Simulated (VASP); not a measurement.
# CoH3 (P6_3/mmc) in VASP: a series of runs

The runs below take CoH3 through single point, relaxation of cell and atoms, with PBE.

Everything below comes from runs of VASP 6.6.1. Logs are shortened: lines on timing, memory, paths and dates and some standing lists are left out, and cuts for length are marked.

### 1 The cell of the first run

Symmetry: P6_3/mmc, No. 194, hexagonal system. The conventional cell has a = 4.322 Å, b = 4.322 Å, c = 2.516 Å, α = 90.00°, β = 90.00°, γ = 120.00°. Co (site symmetry -6m2) has 12 H at 1.66 to 2.17 Å within 2.2 Å. H (site symmetry mm2) has 4 Co at 1.66 to 2.17 Å and 6 H at 1.88 to 1.89 Å within 2.2 Å.

The cell was generated, and may not be a known phase.

### 2 Single point, PBE

File INCAR:

```
SYSTEM = CoH3
ALGO = Normal ; EDIFF = 1E-6
ENCUT = 690 ; GGA = PE
GGA_COMPAT = .False. ; ISIF = 2
ISMEAR = 0 ; LASPH = .True.
LCHARG = .True. ; LELF = .True.
LREAL = .False. ; LVHAR = .True.
LWAVE = .False. ; NBANDS = 30
NELM = 120 ; PREC = Accurate
SIGMA = 0.1
```

File KPOINTS:

```
k-points
0
Gamma
  12 12 12
  0 0 0
```

File POSCAR:

```
CoH3
1.0
    4.3220451424      0.0000000000      0.0000000000
   -2.1610225712      3.7430008896      0.0000000000
    0.0000000000      0.0000000000      2.5157992771
Co H
2 6
Direct
    0.3333333333      0.6666666667      0.7500000000
    0.6666666667      0.3333333333      0.2500000000
    0.1880570264      0.3761140528      0.2500000000
    0.6238859472      0.8119429736      0.2500000000
    0.1880570264      0.8119429736      0.2500000000
    0.8119429736      0.6238859472      0.7500000000
    0.3761140528      0.1880570264      0.7500000000
    0.8119429736      0.1880570264      0.7500000000
```

Potentials or basis: VASP PAW PBE potentials, release 64 (Co_sv, H).

Run with:

```
$ cat potpaw_PBE.64/Co_sv/POTCAR potpaw_PBE.64/H/POTCAR > POTCAR
$ mpirun -np 1 vasp_std > vasp.out
```

OUTCAR:

```text
SYSTEM = CoH3
   EDIFF = 1E-6
   ENCUT = 690
   GGA = PE
   ISIF = 2
   ISMEAR = 0
   LASPH = .True.
   LREAL = .False.
   NELM = 120
   PREC = Accurate

 ion  position               nearest neighbor table
   1  0.333  0.667  0.750-   5 1.66   5 1.66   3 1.66   3 1.66   4 1.66   4 1.66
   2  0.667  0.333  0.250-   8 1.66   8 1.66   6 1.66   6 1.66   7 1.66   7 1.66
   3  0.188  0.376  0.250-   1 1.66   1 1.66
   4  0.624  0.812  0.250-   1 1.66   1 1.66
   5  0.188  0.812  0.250-   1 1.66   1 1.66
   6  0.812  0.624  0.750-   2 1.66   2 1.66
   7  0.376  0.188  0.750-   2 1.66   2 1.66
   8  0.812  0.188  0.750-   2 1.66   2 1.66

  LATTYP: Found a hexagonal cell.
 ALAT       =     4.3220451424
 C/A-ratio  =     0.5820853772

  Lattice vectors:

 A1 = (   4.3220451424,   0.0000000000,   0.0000000000)
 A2 = (  -2.1610225712,   3.7430008896,   0.0000000000)
 A3 = (   0.0000000000,   0.0000000000,   2.5157992771)

Analysis of symmetry for initial positions (statically):
=====================================================================
 Subroutine PRICEL returns:
 Original cell was already a primitive cell.

 Routine SETGRP: Setting up the symmetry group for a
 hexagonal supercell.

 Subroutine GETGRP returns: Found 24 space group operations
 (whereof 12 operations were pure point group operations)
 out of a pool of 24 trial point group operations.

The static configuration has the point symmetry D_3d.
 The point group associated with its full space group is D_6h.

Analysis of symmetry for dynamics (positions and initial velocities):
=====================================================================
 Subroutine PRICEL returns:
 Original cell was already a primitive cell.

 Routine SETGRP: Setting up the symmetry group for a
 hexagonal supercell.

 Subroutine GETGRP returns: Found 24 space group operations
 (whereof 12 operations were pure point group operations)
 out of a pool of 24 trial point group operations.

The dynamic configuration has the point symmetry D_3d.
 The point group associated with its full space group is D_6h.

 Subroutine INISYM returns: Found 24 space group operations
 (whereof 12 operations are pure point group operations),
 and found     1 'primitive' translations

----------------------------------------------------------------------------------------

[... 103 lines left out ...]
   NELM   =    120;   NELMIN=  2; NELMDL= -5     # of ELM steps
   EDIFF  = 0.1E-05   stopping-criterion for ELM
   LREAL  =      F    real-space projection
   EDIFFG = 0.1E-04   stopping-criterion for IOM
   NSW    =      0    number of steps for IOM
   IBRION =     -1    ionic relax: 0-MD 1-quasi-New 2-CG
   NFREE  =      0    steps in history (QN), initial steepest desc. (CG)
   ISIF   =      2    stress and relaxation
   ISYM   =      2    0-nonsym 1-usesym 2-fastsym
   POTIM  = 0.5000    time-step for ionic-motion
   TEBEG  =    0.0;   TEEND  =   0.0 temperature during run
   PSTRESS=    0.0 pullay stress
   NELECT =      40.0000    total number of electrons
   NUPDOWN=      -1.0000    fix difference up-down
   EMIN   =  10.00;   EMAX   =-10.00  energy-range for DOS
   EFERMI =   0.00;   METHOD = LEGACY
   ISMEAR =     0;   SIGMA  =   0.10  broadening in eV -4-tet -1-fermi 0-gaus
   EFERMI_NEDOS =   21; number of points for ismear=-14 and -15
   IALGO  =     38    algorithm
   IMIX   =      4    mixing-type and parameters
     AMIX     =   0.40;   BMIX     =  1.00
     AMIX_MAG =   1.60;   BMIX_MAG =  1.00
  volume/ion in A,a.u.               =       5.09        34.33
  Fermi-wavevector in a.u.,A,eV,Ry     =   1.627670  3.075851 36.046056  2.649310
  Thomas-Fermi vector in A             =   2.720427
   LORBIT       =      0    0 simple, 1 ext, 2 COOP (PROOUT), +10 PAW based schemes
   GGA     = PE    functional components
   LHFCALC =     F    Hartree Fock is set to
   AEXX    =    0.0000 exact exchange contribution
   IVDW    =     0    specifies the selected vdW correction
   LEPSILON=     F    determine dielectric tensor
   LRPA    =     F    only Hartree local field effects (RPA)
 non-spin polarized calculation
 Gauss-broadening in eV      SIGMA  =   0.10
  energy-cutoff  :      690.00
  volume of cell :       40.70
 maximum number of plane-waves:      1694
 NGX is ok and might be reduce to    40
   NGX = 19   NGY = 19   NGZ = 11

 number of electron      39.9999985 magnetization

 Free energy of the ion-electron system (eV)
  ---------------------------------------------------
  ext. energy  EPLUGINS =         0.00000000
  ---------------------------------------------------
  free energy    TOTEN  =       -32.73024801 eV

  energy without entropy =      -32.72046716  energy(sigma->0) =      -32.72535759

 E-fermi :   7.2649     XC(G=0): -12.1005

 val. band max:        7.2534460606   @ k =   0.3333   0.0000   0.4167
 cond. band min:       7.2710180863   @ k =   0.0833   0.0000   0.0833
 fundamental gap:      0.0175720257
 Fermi energy:         7.2648520693

 k-point     1 :       0.0000    0.0000    0.0000
  band No.  band energies     occupation
      1     -87.5013      2.00000
      2     -87.4893      2.00000
      3     -51.0068      2.00000
      4     -50.9869      2.00000
      5     -50.7065      2.00000
      6     -50.7065      2.00000
[... 781 lines left out ...]
     29      23.2732      0.00000
     30      24.6135      0.00000

 [... further k-points ...]
[... 5 lines left out ...]
  --------------------------------------------------------------------------------------
  -------------------------------------------------------------------------------------
  Total       -0.2126058     -0.2126058     -0.1897003     -0.0000000     -0.0000000      0.0000000
  in kB       -8.3695193     -8.3695193     -7.4678120     -0.0000000     -0.0000000      0.0000000
  external PRESSURE =      -8.0689502 kB  Pullay stress =       0.0000000 kB

 VOLUME and BASIS-vectors are now :
 -----------------------------------------------------------------------------
  energy-cutoff  :      690.00
  volume of cell :       40.70
      direct lattice vectors                 reciprocal lattice vectors
     4.322045142  0.000000000  0.000000000     0.231371947  0.133582656  0.000000000
    -2.161022571  3.743000890  0.000000000     0.000000000  0.267165312  0.000000000
     0.000000000  0.000000000  2.515799277     0.000000000  0.000000000  0.397487991

 POSITION                                       TOTAL-FORCE (eV/Angst)
 -----------------------------------------------------------------------------------
     -0.00000      2.49533      1.88685        -0.000000      0.000000      0.000000
      2.16102      1.24767      0.62895         0.000000      0.000000      0.000000
      0.00000      1.40780      0.62895        -0.000000      0.001435     -0.000000
      0.94184      3.03910      0.62895        -0.001243     -0.000718     -0.000000
     -0.94184      3.03910      0.62895         0.001243     -0.000718     -0.000000
      2.16102      2.33521      1.88685         0.000000     -0.001435     -0.000000
      1.21919      0.70390      1.88685         0.001243      0.000718      0.000000
      3.10286      0.70390      1.88685        -0.001243      0.000718      0.000000
 -----------------------------------------------------------------------------------
    total drift:                               -0.000000      0.000000     -0.000000

  FREE ENERGIE OF THE ION-ELECTRON SYSTEM (eV)
  ---------------------------------------------------
  free  energy   TOTEN  =       -32.7302480148 eV

  energy  without entropy=      -32.7204671622  energy(sigma->0) =      -32.72535759
```

OSZICAR:

```text
N       E                     dE             d eps       ncg     rms          rms(c)
DAV:   1     0.824548217462E+03    0.82455E+03   -0.26582E+04 10086   0.385E+03
DAV:   2     0.417411298466E+02   -0.78281E+03   -0.75006E+03 11632   0.104E+03
DAV:   3    -0.344265088729E+02   -0.76168E+02   -0.75132E+02 11718   0.302E+02
DAV:   4    -0.359364846559E+02   -0.15100E+01   -0.15066E+01 10614   0.397E+01
DAV:   5    -0.360626875433E+02   -0.12620E+00   -0.12620E+00 12030   0.162E+01    0.223E+01
DAV:   6    -0.364131878561E+02   -0.35050E+00   -0.29941E+01 10588   0.131E+02    0.230E+01
DAV:   7    -0.327980962173E+02    0.36151E+01   -0.11544E+01  9920   0.808E+01    0.331E+00
DAV:   8    -0.327409780384E+02    0.57118E-01   -0.23668E-01  9946   0.454E+00    0.124E+00
DAV:   9    -0.327294812834E+02    0.11497E-01   -0.30999E-02 12076   0.183E+00    0.220E-01
DAV:  10    -0.327301809000E+02   -0.69962E-03   -0.27731E-03 10194   0.799E-01    0.840E-02
DAV:  11    -0.327302327795E+02   -0.51880E-04   -0.33043E-04 10292   0.406E-01    0.260E-02
DAV:  12    -0.327302461528E+02   -0.13373E-04   -0.37142E-05 10990   0.896E-02    0.122E-02
DAV:  13    -0.327302476617E+02   -0.15089E-05   -0.34996E-06  8814   0.308E-02    0.215E-03
DAV:  14    -0.327302480148E+02   -0.35307E-06   -0.62683E-07  5888   0.138E-02
   1 F= -.32730248E+02 E0= -.32725358E+02  d E =-.978085E-02
```

stdout:

```text
POSCAR found type information on POSCAR CoH
 POSCAR found :  2 types and       8 ions
 scaLAPACK will be used
 LDA part: xc-table for (Slater+PW92), standard interpolation
 POSCAR, INCAR and KPOINTS ok, starting setup
 FFT: planning ... GRIDC
 FFT: planning ... GRID_SOFT
 FFT: planning ... GRID
 WAVECAR not read
 entering main loop
```

It took 2.4 min on 1 thread of Intel Xeon 6975P-C (Granite Rapids), shared host; peak memory 0.32 GiB.

What came out:

* Free energy: -32.7302 eV
* Pressure: -0.8 GPa
* Band gap on the k mesh: zero (bands 20 and 21 overlap by 2.34 eV)

Stress tensor (GPa, compression positive):
```
-0.84  0.00  0.00
 0.00 -0.84  0.00
 0.00  0.00 -0.75
```

Caveat: the run has no spin polarisation.

### 3 Relaxation of cell and atoms, PBE

This run uses another cell than the first one, of 5.15 Å³/atom.

File INCAR:

```
SYSTEM = CoH3
  PREC = Accurate
  ENCUT = 600
  EDIFF = 1E-6
  ISMEAR = 0
  SIGMA = 0.1
  LREAL = .False.
  LASPH = .True.
  NELM = 80
  ALGO = Fast
  ISIF = 3
  LWAVE = .False.
  LCHARG = .False.
  GGA = PE
  IBRION = 2
  NSW = 100
  EDIFFG = -0.01
```

File KPOINTS:

```
regular mesh
0
Gamma
  12 12 12
  0 0 0
```

File POSCAR:

```
CoH3
1.0
    4.3411326557      0.0000000000      0.0000000000
   -2.1705663278      3.7595311610      0.0000000000
    0.0000000000      0.0000000000      2.5229004619
Co H
2 6
Direct
    0.3333333333      0.6666666667      0.7500000000
    0.6666666667      0.3333333333      0.2500000000
    0.1902485945      0.3804971890      0.2500000000
    0.6195028110      0.8097514055      0.2500000000
    0.1902485945      0.8097514055      0.2500000000
    0.8097514055      0.6195028110      0.7500000000
    0.3804971890      0.1902485945      0.7500000000
    0.8097514055      0.1902485945      0.7500000000
```

Potentials or basis: VASP PAW PBE potentials, release 64 (Co, H).

Run with:

```
$ cat potpaw_PBE.64/Co/POTCAR potpaw_PBE.64/H/POTCAR > POTCAR
$ mpirun -np 1 vasp_std > vasp.out
```

Run time: 12 min. Hardware: 1 thread of Oxide Virtual Turin-like, shared host; peak memory 0.22 GiB.

Results (log left out):

| Quantity | Value |
| --- | --- |
| Free energy | -32.5766 eV |
| Relaxed volume | 5.05 Å³/atom |
| Relaxed cell | a = 4.302 Å, b = 4.302 Å, c = 2.522 Å, α = 90.00°, β = 90.00°, γ = 120.00° |
| Space group after relaxing (to 0.1 Å) | P6_3/mmc (No. 194) |
| Energy gained by relaxing | 0.9 meV/atom |
| Ionic steps | 12 |
| Pressure after relaxing | 0.1 GPa |
| Band gap on the k mesh | zero (bands 12 and 13 overlap by 2.39 eV) |

Stress tensor (GPa, compression positive):
```
0.09 0.00 0.00
0.00 0.09 0.00
0.00 0.00 0.25
```

The path:
```
step  energy change (eV)  largest force (eV/Å)  pressure (GPa)  volume (Å³)
   1              0.0000                0.0920           -0.44        41.18
   2             -0.0024                0.0647           -0.37        41.09
   3             -0.0044                0.0295           -0.55        40.98
   4             -0.0042                0.0411           -0.47        40.76
   5             -0.0050                0.0033           -0.43        40.88
   6             -0.0057                0.0032           -0.30        40.73
   7             -0.0061                0.0239            0.88        40.29
   8             -0.0063                0.0189            0.79        40.40
   9             -0.0062                0.0112            0.19        40.56
  10             -0.0063                0.0160            0.53        40.46
  11             -0.0067                0.0089            0.39        40.44
  12             -0.0069                0.0013            0.14        40.42
```

Final structure:
```
CELL_PARAMETERS angstrom
4.30169 0.00000 0.00000
-2.15085 3.72537 0.00000
0.00000 0.00000 2.52223
ATOMIC_POSITIONS crystal
Co 0.33333 0.66667 0.75000
Co 0.66667 0.33333 0.25000
H 0.18735 0.37471 0.25000
H 0.62529 0.81265 0.25000
H 0.18735 0.81265 0.25000
H 0.81265 0.62529 0.75000
H 0.37471 0.18735 0.75000
H 0.81265 0.18735 0.75000
```

Levels at points of the mesh, in eV from the Fermi level:
```csv
k point,band 9,band 10,band 11,band 12,band 13,band 14,band 15,band 16
"(0.00, 0.00, 0.00)",-1.16,-0.57,-0.57,-0.56,-0.56,2.00,2.00,2.35
"(0.50, 0.00, 0.00)",-1.26,-1.10,-0.69,-0.69,-0.46,1.91,3.24,4.29
"(0.00, 0.00, 0.50)",-0.62,-0.62,0.19,0.19,4.27,4.27,4.27,4.27
"(0.50, 0.00, 0.50)",-1.05,-1.05,-0.25,-0.25,2.40,2.40,3.79,3.79
```

Caveat: the run has no spin polarisation.

The gap in the log of VASP goes by the Fermi energy; the results here count the filled bands.